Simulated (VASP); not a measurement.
Here is a VASP 6.6.1 calculation.

File INCAR:

```
SYSTEM = AlPCl2
PREC     = Accurate       ! precision mode
ENCUT    = 400            ! plane-wave cutoff, eV
EDIFF    = 1E-6           ! SCF threshold, eV
ISMEAR   = 0              ! smearing method
SIGMA    = 0.02           ! smearing width, eV
LREAL    = .FALSE.        ! projectors in reciprocal space
LASPH    = .TRUE.         ! aspherical terms in the spheres
NELM     = 120            ! most SCF steps
ALGO     = Normal         ! electronic algorithm
ISIF     = 2              ! what is computed and relaxed
LWAVE    = .FALSE.        ! write WAVECAR
LCHARG   = .FALSE.        ! write CHGCAR
LDIPOL   = .TRUE.       
IDIPOL   = 3            
DIPOL    = 0.5 0.5 0.472
GGA      = PE             ! functional
IVDW     = 12             ! dispersion correction
NBANDS   = 19             ! bands
GGA_COMPAT= .FALSE.      
NELMDL   = -8
```

The input KPOINTS:

```
regular mesh
0
G
  9 9 1
  0 0 0
```

Contents of POSCAR:

```
AlPCl2
1.0
    3.9820000000      0.0000000000      0.0000000000
   -1.9910000000      3.4485131579      0.0000000000
    0.0000000000      0.0000000000     33.9600000000
Al P Cl
1 1 2
Direct
    0.3333333333      0.6666666667      0.4838523024
    0.6666666667      0.3333333333      0.4600732915
    0.3333333333      0.6666666667      0.5488359656
    0.6666666667      0.3333333333      0.3958913248
```

Potentials or basis: VASP PAW PBE potentials, release 64 (Al, P, Cl).

The run is started by

```console
$ cat potpaw_PBE.64/Al/POTCAR potpaw_PBE.64/P/POTCAR potpaw_PBE.64/Cl/POTCAR > POTCAR
$ mpirun -np 1 vasp_std > vasp.out
```

Predict the band gap on the k mesh.

1.81 eV.

Estimate the dispersion energy per atom.

-0.158 eV.

Predict the largest force.

1.545 eV/Å.

Forces in eV/Å, atoms in the order of the input:
```
Al   0.000  0.000  0.824
P    0.000  0.000 -0.853
Cl   0.000  0.000 -1.516
Cl   0.000  0.000  1.545
```

Cost: the PBE+D3(BJ) single point behind this (4 atoms in its input) took 2.8 min of wall time on one MPI rank of Intel Xeon 8481C. The host was shared, so the time is rough.
